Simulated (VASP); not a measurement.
Here is a VASP 6.6.1 calculation.

INCAR

```
SYSTEM = AlP
ALGO = Normal
DIPOL = 0.5 0.5 0.374
EDIFF = 1E-6
ENCUT = 400
GGA = PE
GGA_COMPAT = .False.
IDIPOL = 3
ISIF = 2
ISMEAR = 0
IVDW = 12
LASPH = .True.
LCHARG = .True.
LDIPOL = .True.
LELF = .True.
LREAL = .False.
LVACPOTAV = .True.
LVHAR = .True.
LWAVE = .False.
NBANDS = 16
NELM = 120
NELMDL = -8
PREC = Accurate
SIGMA = 0.05
```

File KPOINTS:

```
k-points
0
Gamma
  9 9 1
  0 0 0
```

File POSCAR:

```
AlP
1.0
    3.9263063743      0.0000000000      0.0000000000
   -1.9631531871      3.4002810632      0.0000000000
    0.0000000000      0.0000000000     17.5175104706
Al P
2 2
Direct
    0.3333333333      0.6666666667      0.2573856167
    1.0000000000      1.0000000000      0.4919369385
    0.6666666667      0.3333333333      0.2568858176
    1.3333333333      0.6666666667      0.4914371394
```

Potentials or basis: VASP PAW PBE potentials, release 64 (Al, P).

The run is started by

```console
$ cat potpaw_PBE.64/Al/POTCAR potpaw_PBE.64/P/POTCAR > POTCAR
$ mpirun -np 1 vasp_std > vasp.out
```

Problem. What does it give for the largest force?

Solution. 0.162 eV/Å.

Problem. Predict the band gap on the k mesh.

Solution. 2.10 eV (least direct gap 2.35 eV).

Forces in eV/Å, atoms in the order of the input:
```
Al   0.000  0.000  0.162
Al   0.000  0.000 -0.114
P    0.000  0.000  0.017
P    0.000  0.000 -0.066
```

Caveat: the cell differs from its parent crystal (layers slid over each other).

The PBE+D3(BJ) single point behind this (4 atoms in its input) needed 62 s of wall time on one MPI rank of Intel Xeon (Emerald Rapids). The host was shared, so the time is rough.
